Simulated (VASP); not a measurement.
A run of VASP 6.6.1 is set up as follows.

Contents of INCAR:

```
SYSTEM = Te
  PREC = Accurate
  ENCUT = 520
  EDIFF = 1E-7
  ISMEAR = -1
  SIGMA = 0.1
  LREAL = .FALSE.
  LASPH = .TRUE.
  NELM = 60
  ALGO = Normal
  ISIF = 2
  LWAVE = .FALSE.
  LCHARG = .FALSE.
  GGA = CA
  NBANDS = 9
```

Contents of KPOINTS:

```
regular mesh
0
G
  15 15 15
  0 0 0
```

The input POSCAR:

```
Te
1.0
   -1.8824012020      1.8824012020      1.8824012020
    1.8824012020     -1.8824012020      1.8824012020
    1.8824012020      1.8824012020     -1.8824012020
Te
1
Direct
    0.0000000000      0.0000000000      0.0000000000
```

Potentials or basis: VASP PAW LDA potentials, release 64 (Te).

The run is started by

```console
$ cat potpaw_LDA.64/Te/POTCAR > POTCAR
$ mpirun -np 1 vasp_std > vasp.out
```

Q: What does it give for the pressure?

A: 0.0 GPa.

Q: What does it give for the band gap on the k mesh?

A: Zero (bands 3 and 4 overlap by 6.41 eV).

Caveat: spin-orbit coupling is left out, which moves the levels of the heavy elements.

Cost: the LDA single point behind this took 40 s (wall time) on one MPI rank of AMD EPYC 7R43 (Zen 3). The host was shared, so the time is rough.
